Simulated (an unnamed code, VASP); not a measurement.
## One calculation of Zr2SbH, two programs

```
Zr Sb H
1.0
     3.99928    0.00000    0.00000
    -1.99964    3.46348    0.00000
     0.00000    0.00000    6.19888
Zr Sb H
2 1 1
Direct
  0.00000 0.00000 0.75000
  0.00000 0.00000 0.25000
  0.66667 0.33333 0.50000
  0.33333 0.66667 0.00000
```

Alike in both runs: task single point; functional PBE; k mesh 6 × 6 × 4; occupations gaussian, width 0.1 eV; no spin polarisation.

|  | VASP | unnamed code |
| --- | --- | --- |
| version | VASP 6.6.1 | unnamed code |
| potentials or method | VASP PAW PBE potentials, release 64 (Zr_sv, Sb, H) | scalar-relativistic, plane waves, PAW |
| plane-wave cutoff (eV) | 520 | 420 |
| valence electrons in the cell | 30 | 40 |

```tsv
	VASP	unnamed code	unnamed code less VASP
gap on the k mesh at the Fermi level (eV)	none	none	-
pressure (GPa)	2.2	2.2	-0.04
traceless stress, the component that is largest in VASP (GPa)	4.22	4.17	-0.054
rms of the force components (eV/Å)	0.920	0.913	-0.0073
```

Atom by atom the forces differ by 0.007 eV/Å (rms over components). A gap of «none» marks a metal or a gap that the smearing closes. VASP's potentials hold 30 valence electrons a cell and the unnamed code's 40, so a difference there can come from the potentials and not from the codes.

Neither program's run includes spin-orbit coupling.

Run times:

- unnamed code: 3.4 s of wall time on 1 thread of an Arm Neoverse V2, started by `dft run input.yaml --threads 1 --pin off --max-ram 2048MiB --backend cpu --events-out ev --progress --plain --runs-dir out`.

Each run was timed once on a host shared with other jobs, which can slow it. A time includes anything else that the run computed. The unnamed code was a development build.
